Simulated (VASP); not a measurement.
# ZnCd3Se3S (P4mm) in VASP: single point with PBE

Aim: the single point of ZnCd3Se3S with PBE.

Everything below comes from runs of VASP 6.6.1. Logs are shortened: lines on timing, memory, paths and dates and some standing lists are left out, and cuts for length are marked.

### Step 1. The cell of the first run

The structure is tetragonal, space group P4mm (No. 99). The conventional cell has a = 5.525 Å, b = 5.525 Å, c = 5.663 Å, α = 90.00°, β = 90.00°, γ = 90.00°. Within 3.5 Å of Zn (site symmetry 4mm) lie 6 Cd at 2.67 to 3.13 Å and 4 Se at 3.04 Å. Cd (site symmetry 4mm) has 2 Zn at 2.67 to 2.99 Å and 4 Se at 3.10 Å and 4 Cd at 3.15 Å within 3.5 Å. Within 3.6 Å of Cd (site symmetry 2mm) lie 4 Se at 2.74 to 2.92 Å and 2 Zn at 3.13 Å and 2 Cd at 3.15 Å. Within 3.6 Å of Se (site symmetry 2mm) lie 4 Cd at 2.74 to 3.10 Å and 2 S at 2.76 Å and 2 Zn at 3.04 Å. Within 3.6 Å of Se (site symmetry 4mm) lie 4 Cd at 2.77 Å and 2 S at 2.78 to 2.88 Å. S (site symmetry 4mm) has 6 Se at 2.76 to 2.88 Å within 3.6 Å.

The cell was generated, and may not be a known phase.

### Step 2. Single point, PBE

Contents of INCAR:

```
ALGO     = Normal         # electronic algorithm
EDIFF    = 1E-6           # SCF threshold, eV
ENCUT    = 500            # plane-wave cutoff, eV
GGA      = PE             # functional
GGA_COMPAT= F            
ISIF     = 2              # what is computed and relaxed
ISMEAR   = 0              # smearing method
LASPH    = T              # aspherical terms in the spheres
LCHARG   = F              # write CHGCAR
LREAL    = F              # projectors in reciprocal space
LWAVE    = F              # write WAVECAR
NBANDS   = 46             # bands
NELM     = 120            # most SCF steps
PREC     = Accurate       # precision mode
SIGMA    = 0.15           # smearing width, eV
```

Contents of KPOINTS:

```
k-points
0
Gamma
  2 2 2
```

Contents of POSCAR:

```
ZnCd3Se3S
1.0
    5.5253779216      0.0000000000      0.0000000000
    0.0000000000      5.5253779216      0.0000000000
    0.0000000000      0.0000000000      5.6629375875
Zn Cd Se S
1 3 3 1
Direct
    0.5000000000      0.5000000000      0.8732170555
    0.5000000000      0.5000000000      0.4012836688
    0.0000000000      0.5000000000      0.1340169319
    0.5000000000      0.0000000000      0.1340169319
    0.0000000000      0.5000000000      0.6503441438
    0.5000000000      0.0000000000      0.6503441438
    0.0000000000      0.0000000000      0.1607136465
    0.0000000000      0.0000000000      0.6518229377
```

Potentials or basis: VASP PAW PBE potentials, release 64 (Zn, Cd, Se, S).

Started as:

```console
cat potpaw_PBE.64/Zn/POTCAR potpaw_PBE.64/Cd/POTCAR potpaw_PBE.64/Se/POTCAR potpaw_PBE.64/S/POTCAR > POTCAR
mpirun -np 1 vasp_std > vasp.out
```

OUTCAR:

```text
EDIFF = 1E-6
   ENCUT = 500
   GGA = PE
   ISIF = 2
   ISMEAR = 0
   LASPH = T
   LREAL = F
   NELM = 120
   PREC = Accurate

 ion  position               nearest neighbor table
   1  0.500  0.500  0.873-   2 2.67   2 2.99   3 3.13   4 3.13   4 3.13   3 3.13
   2  0.500  0.500  0.401-   1 2.67   1 2.99   6 3.10   5 3.10   6 3.10   5 3.10   4 3.15   4 3.15
                             3 3.15   3 3.15
   3  0.000  0.500  0.134-   5 2.74   7 2.77   7 2.77   5 2.92   1 3.13   1 3.13   2 3.15   2 3.15

   4  0.500  0.000  0.134-   6 2.74   7 2.77   7 2.77   6 2.92   1 3.13   1 3.13   2 3.15   2 3.15

   5  0.000  0.500  0.650-   3 2.74   8 2.76   8 2.76   3 2.92   2 3.10   2 3.10
   6  0.500  0.000  0.650-   4 2.74   8 2.76   8 2.76   4 2.92   2 3.10   2 3.10
   7  0.000  0.000  0.161-   3 2.77   4 2.77   3 2.77   4 2.77   8 2.78
   8  0.000  0.000  0.652-   5 2.76   6 2.76   5 2.76   6 2.76   7 2.78

  LATTYP: Found a simple tetragonal cell.
 ALAT       =     5.5253779216
 C/A-ratio  =     1.0248959741

  Lattice vectors:

 A1 = (   5.5253779216,   0.0000000000,   0.0000000000)
 A2 = (   0.0000000000,   5.5253779216,   0.0000000000)
 A3 = (   0.0000000000,   0.0000000000,   5.6629375875)

Analysis of symmetry for initial positions (statically):
=====================================================================
 Subroutine PRICEL returns:
 Original cell was already a primitive cell.

 Routine SETGRP: Setting up the symmetry group for a
 simple tetragonal supercell.

 Subroutine GETGRP returns: Found  8 space group operations
 (whereof  8 operations were pure point group operations)
 out of a pool of 16 trial point group operations.

The static configuration has the point symmetry C_4v.

Analysis of symmetry for dynamics (positions and initial velocities):
=====================================================================
 Subroutine PRICEL returns:
 Original cell was already a primitive cell.

 Routine SETGRP: Setting up the symmetry group for a
 simple tetragonal supercell.

 Subroutine GETGRP returns: Found  8 space group operations
 (whereof  8 operations were pure point group operations)
 out of a pool of 16 trial point group operations.

The dynamic configuration has the point symmetry C_4v.

 Subroutine INISYM returns: Found  8 space group operations
 (whereof  8 operations are pure point group operations),
 and found     1 'primitive' translations

----------------------------------------------------------------------------------------

                                     Primitive cell

  volume of cell :     172.8884

  direct lattice vectors                    reciprocal lattice vectors
     5.525377922  0.000000000  0.000000000     0.180983095  0.000000000  0.000000000
     0.000000000  5.525377922  0.000000000     0.000000000  0.180983095  0.000000000
     0.000000000  0.000000000  5.662937588     0.000000000  0.000000000  0.176586795

  length of vectors
     5.525377922  5.525377922  5.662937588     0.180983095  0.180983095  0.176586795

  position of ions in fractional coordinates (direct lattice)
     0.500000000  0.500000000  0.873217055
     0.500000000  0.500000000  0.401283669
     0.000000000  0.500000000  0.134016932
     0.500000000  0.000000000  0.134016932
     0.000000000  0.500000000  0.650344144
     0.500000000  0.000000000  0.650344144
     0.000000000  0.000000000  0.160713646
     0.000000000  0.000000000  0.651822938

  ion indices of the primitive-cell ions
   primitive index   ion index
                 1           1
                 2           2
                 3           3
                 4           4
                 5           5
                 6           6
                 7           7
                 8           8

----------------------------------------------------------------------------------------

 KPOINTS: k-points

Automatic generation of k-mesh.
 Grid dimensions read from file:
 generate k-points for:    2    2    2

 Generating k-lattice:

  Cartesian coordinates                     Fractional coordinates (reciprocal lattice)
     0.090491548  0.000000000  0.000000000     0.500000000  0.000000000  0.000000000
     0.000000000  0.090491548  0.000000000     0.000000000  0.500000000  0.000000000
     0.000000000  0.000000000  0.088293398     0.000000000  0.000000000  0.500000000

  Length of vectors
     0.090491548  0.090491548  0.088293398

  Shift w.r.t. Gamma in fractional coordinates (k-lattice)
     0.000000000  0.000000000  0.000000000

 Subroutine IBZKPT returns following result:
 ===========================================

 Found      6 irreducible k-points:

 Following reciprocal coordinates:
            Coordinates               Weight
  0.000000  0.000000  0.000000      1.000000
  0.500000  0.000000  0.000000      2.000000
  0.500000  0.500000  0.000000      1.000000
  0.000000  0.000000  0.500000      1.000000
  0.500000  0.000000  0.500000      2.000000
  0.500000  0.500000  0.500000      1.000000
   k-points           NKPTS =      6   k-points in BZ     NKDIM =      6   number of bands    NBANDS=     46
   number of dos      NEDOS =    301   number of ions     NIONS =      8
   total plane-waves  NPLWV =  67200
   dimension x,y,z NGX =    40 NGY =   40 NGZ =   42
   dimension x,y,z NGXF=    80 NGYF=   80 NGZF=   84
   ions per type =               1   3   3   1
   NGX,Y,Z   is equivalent  to a cutoff of  12.04, 12.04, 12.33 a.u.
   NGXF,Y,Z  is equivalent  to a cutoff of  24.07, 24.07, 24.66 a.u.
 SYSTEM =  unknown system
   PREC   = accura    normal or accurate (medium, high low for compatibility)
   ISTART =      0    job   : 0-new  1-cont  2-samecut
   ICHARG =      2    charge: 1-file 2-atom 10-const
   ISPIN  =      1    spin polarized calculation?
   LNONCOLLINEAR =      F non collinear calculations
   LSORBIT =      F    spin-orbit coupling
   LASPH  =      T    aspherical Exc in radial PAW
   ENCUT  =  500.0 eV  36.75 Ry    6.06 a.u.  10.07 10.07 10.32*2*pi/ulx,y,z
   NELM   =    120;   NELMIN=  2; NELMDL= -5     # of ELM steps
   EDIFF  = 0.1E-05   stopping-criterion for ELM
   LREAL  =      F    real-space projection
   EDIFFG = 0.1E-04   stopping-criterion for IOM
   NSW    =      0    number of steps for IOM
   IBRION =     -1    ionic relax: 0-MD 1-quasi-New 2-CG
   NFREE  =      0    steps in history (QN), initial steepest desc. (CG)
   ISIF   =      2    stress and relaxation
   ISYM   =      2    0-nonsym 1-usesym 2-fastsym
   POTIM  = 0.5000    time-step for ionic-motion
   TEBEG  =    0.0;   TEEND  =   0.0 temperature during run
   PSTRESS=    0.0 pullay stress
   NELECT =      72.0000    total number of electrons
   NUPDOWN=      -1.0000    fix difference up-down
   EMIN   =  10.00;   EMAX   =-10.00  energy-range for DOS
   EFERMI =   0.00;   METHOD = LEGACY
   ISMEAR =     0;   SIGMA  =   0.15  broadening in eV -4-tet -1-fermi 0-gaus
   EFERMI_NEDOS =   21; number of points for ismear=-14 and -15
   IALGO  =     38    algorithm
   IMIX   =      4    mixing-type and parameters
     AMIX     =   0.40;   BMIX     =  1.00
     AMIX_MAG =   1.60;   BMIX_MAG =  1.00
  volume/ion in A,a.u.               =      21.61       145.84
  Fermi-wavevector in a.u.,A,eV,Ry     =   1.222542  2.310269 20.335385  1.494609
  Thomas-Fermi vector in A             =   2.357685
   LORBIT       =      0    0 simple, 1 ext, 2 COOP (PROOUT), +10 PAW based schemes
   GGA     = PE    functional components
   LHFCALC =     F    Hartree Fock is set to
   AEXX    =    0.0000 exact exchange contribution
   IVDW    =     0    specifies the selected vdW correction
   LEPSILON=     F    determine dielectric tensor
   LRPA    =     F    only Hartree local field effects (RPA)
 non-spin polarized calculation
 Gauss-broadening in eV      SIGMA  =   0.15
  energy-cutoff  :      500.00
  volume of cell :      172.89
 maximum number of plane-waves:      4401
   NGX = 21   NGY = 21   NGZ = 21

 number of electron      71.9999977 magnetization

 Free energy of the ion-electron system (eV)
  ---------------------------------------------------
  ext. energy  EPLUGINS =         0.00000000
  ---------------------------------------------------
  free energy    TOTEN  =       -19.26935139 eV

  energy without entropy =      -19.25063591  energy(sigma->0) =      -19.25999365

 E-fermi :   3.2718     XC(G=0): -10.3150

 val. band max:        3.1417271072   @ k =   0.5000   0.0000   0.0000
 cond. band min:       3.3613133297   @ k =   0.5000   0.5000   0.0000
 fundamental gap:      0.2195862225
 Fermi energy:         3.2717796906

 k-point     1 :       0.0000    0.0000    0.0000
  band No.  band energies     occupation
      1     -10.8985      2.00000
      2      -9.4572      2.00000
      3      -9.3148      2.00000
      4      -7.1250      2.00000
      5      -5.9514      2.00000
      6      -5.7382      2.00000
[... 38 lines left out ...]
     45       6.8607      0.00000
     46       8.0402      0.00000

 k-point     2 :       0.5000    0.0000    0.0000
  band No.  band energies     occupation
      1     -10.4961      2.00000
      2      -9.7039      2.00000
      3      -9.3177      2.00000
      4      -7.4658      2.00000
      5      -5.9399      2.00000
      6      -5.7582      2.00000
[... 38 lines left out ...]
     45       8.5402      0.00000
     46       9.1689      0.00000

 k-point     3 :       0.5000    0.5000    0.0000
  band No.  band energies     occupation
      1      -9.9467      2.00000
      2      -9.6390      2.00000
      3      -9.6390      2.00000
      4      -7.9210      2.00000
      5      -5.9260      2.00000
      6      -5.8122      2.00000
[... 38 lines left out ...]
     45       9.1856      0.00000
     46       9.2829      0.00000

 k-point     4 :       0.0000    0.0000    0.5000
  band No.  band energies     occupation
      1     -10.5314      2.00000
      2      -9.7824      2.00000
      3      -9.1555      2.00000
      4      -7.3211      2.00000
      5      -5.8028      2.00000
      6      -5.7414      2.00000
[... 38 lines left out ...]
     45       8.7244      0.00000
     46       9.9235      0.00000

 k-point     5 :       0.5000    0.0000    0.5000
  band No.  band energies     occupation
      1     -10.0644      2.00000
      2      -9.6132      2.00000
      3      -9.5534      2.00000
      4      -7.7887      2.00000
      5      -5.8478      2.00000
      6      -5.7664      2.00000
[... 38 lines left out ...]
     45       9.6035      0.00000
     46       9.6298      0.00000

 k-point     6 :       0.5000    0.5000    0.5000
  band No.  band energies     occupation
      1      -9.4957      2.00000
      2      -9.4957      2.00000
      3      -9.4523      2.00000
      4      -8.7811      2.00000
      5      -5.8446      2.00000
      6      -5.7835      2.00000
[... 38 lines left out ...]
     45       8.7479      0.00000
     46       8.7479      0.00000

------------------------ aborting loop because EDIFF is reached ----------------------------------------

  FORCE on cell =-STRESS in cart. coord.  units (eV):
  Direction    XX          YY          ZZ          XY          YZ          ZX
  --------------------------------------------------------------------------------------
  -------------------------------------------------------------------------------------
  Total        0.0085077      0.0085077      0.4890619      0.0000000      0.0000000      0.0000000
  in kB        0.0788418      0.0788418      4.5321960      0.0000000      0.0000000      0.0000000
  external PRESSURE =       1.5632932 kB  Pullay stress =       0.0000000 kB

 VOLUME and BASIS-vectors are now :
 -----------------------------------------------------------------------------
  energy-cutoff  :      500.00
  volume of cell :      172.89
      direct lattice vectors                 reciprocal lattice vectors
     5.525377922  0.000000000  0.000000000     0.180983095  0.000000000  0.000000000
     0.000000000  5.525377922  0.000000000     0.000000000  0.180983095  0.000000000
     0.000000000  0.000000000  5.662937588     0.000000000  0.000000000  0.176586795

 POSITION                                       TOTAL-FORCE (eV/Angst)
 -----------------------------------------------------------------------------------
      2.76269      2.76269      4.94497        -0.000000      0.000000      0.040970
      2.76269      2.76269      2.27244        -0.000000      0.000000     -0.051387
      0.00000      2.76269      0.75893         0.000000     -0.000000      0.056259
      2.76269      0.00000      0.75893        -0.000000     -0.000000      0.056259
      0.00000      2.76269      3.68286        -0.000000     -0.000000     -0.071933
      2.76269      0.00000      3.68286        -0.000000     -0.000000     -0.071933
      0.00000      0.00000      0.91011        -0.000000     -0.000000      0.013873
      0.00000      0.00000      3.69123         0.000000     -0.000000      0.027892
 -----------------------------------------------------------------------------------
    total drift:                               -0.000000      0.000000      0.000355

  FREE ENERGIE OF THE ION-ELECTRON SYSTEM (eV)
  ---------------------------------------------------
  free  energy   TOTEN  =       -19.2693513890 eV

  energy  without entropy=      -19.2506359102  energy(sigma->0) =      -19.25999365
```

Wall time 43 s (1 thread of Intel Xeon 8481C, shared host); peak memory 0.27 GiB.

What came out:

```yaml
Free_energy: -19.2694 eV
Pressure: 0.2 GPa
Largest_force: 0.072 eV/Å
Band_gap_on_the_k_mesh: zero (bands 36 and 37 overlap by 0.83 eV)
```

Forces in eV/Å, atoms in the order of the input:
```
Zn   0.000  0.000  0.041
Cd   0.000  0.000 -0.051
Cd   0.000  0.000  0.056
Cd   0.000  0.000  0.056
Se   0.000  0.000 -0.072
Se   0.000  0.000 -0.072
Se   0.000  0.000  0.014
S    0.000  0.000  0.028
```

Levels at points of the mesh, in eV from the Fermi level:
| k point | band 32 | band 33 | band 34 | band 35 | band 36 | band 37 | band 38 | band 39 | band 40 | band 41 |
| --- | --- | --- | --- | --- | --- | --- | --- | --- | --- | --- |
| (0.00, 0.00, 0.00) | -2.61 | -2.47 | -2.47 | -1.11 | -0.64 | 2.03 | 2.72 | 2.72 | 2.94 | 3.50 |
| (0.50, 0.00, 0.00) | -2.44 | -1.91 | -1.61 | -1.02 | -0.13 | 1.22 | 2.15 | 2.22 | 2.87 | 3.25 |
| (0.50, 0.50, 0.00) | -1.19 | -1.16 | -1.16 | -1.07 | -0.97 | 0.09 | 1.87 | 1.87 | 2.95 | 3.05 |
| (0.00, 0.00, 0.50) | -2.09 | -2.09 | -1.64 | -1.32 | 0.22 | 1.26 | 1.26 | 2.68 | 3.06 | 3.38 |
| (0.50, 0.00, 0.50) | -1.45 | -1.25 | -1.10 | -1.09 | -0.69 | 0.46 | 1.19 | 2.01 | 3.44 | 3.48 |
| (0.50, 0.50, 0.50) | -1.04 | -1.02 | -0.87 | -0.82 | -0.61 | -0.61 | 2.11 | 2.55 | 2.55 | 3.34 |

Caveat: the k points lie up to 0.57 Å⁻¹ apart, too coarse for converged energies and pressures of a metal.

The gap in the log of VASP goes by the Fermi energy; the results here count the filled bands.